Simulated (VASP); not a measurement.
Write the native input for VASP 6.6.1 that does the following.

```
Task                   : single point
Functional             : PBE
Potentials or basis    : VASP PAW PBE potentials, release 64 (Cu)
Cutoff                 : 520 eV
k mesh                 : 20 × 20 × 20
Occupations            : gaussian, width 0.15 eV
Spin                   : no spin polarisation
Dipole correction      : no
Further INCAR settings : ALGO = Fast; EDIFF = 1e-07; NBANDS = 18
```

The structure of Cu lies in POSCAR:

```
Cu
1.0
    1.2863161158     -4.1860332633      0.0000000000
    1.2863161158      4.1860332633      0.0000000000
    0.0000000000      0.0000000000      2.6109830057
Cu
2
Direct
    0.1340351705      0.8659648295      0.2500000000
    0.8659648295      0.1340351705      0.7500000000
```

The input as run:

INCAR

```
ALGO = Fast
EDIFF = 1E-7
ENCUT = 520
GGA = PE
ISIF = 2
ISMEAR = 0
LASPH = T
LCHARG = F
LREAL = F
LWAVE = F
NBANDS = 18
NELM = 80
PREC = Accurate
SIGMA = 0.15
```

KPOINTS

```
k-points
0
Gamma
  20 20 20
```

Potentials or basis: VASP PAW PBE potentials, release 64 (Cu).

Command:

```bash
$ cat potpaw_PBE.64/Cu/POTCAR > POTCAR
$ mpirun -np 1 vasp_std > vasp.out
```

It gave:

```yaml
Pressure: -10.2 GPa
Largest_force: 0.106 eV/Å
Band_gap_on_the_k_mesh: zero (bands 11 and 12 overlap by 5.27 eV)
```

Caveat: the cell stands under tension.

Run time: 12 min on 1 thread of Intel(R) Xeon(R) Platinum 8259CL CPU @ 2.50GHz (Skylake/Cascade Lake), on a shared host, peak memory 0.58 GiB.
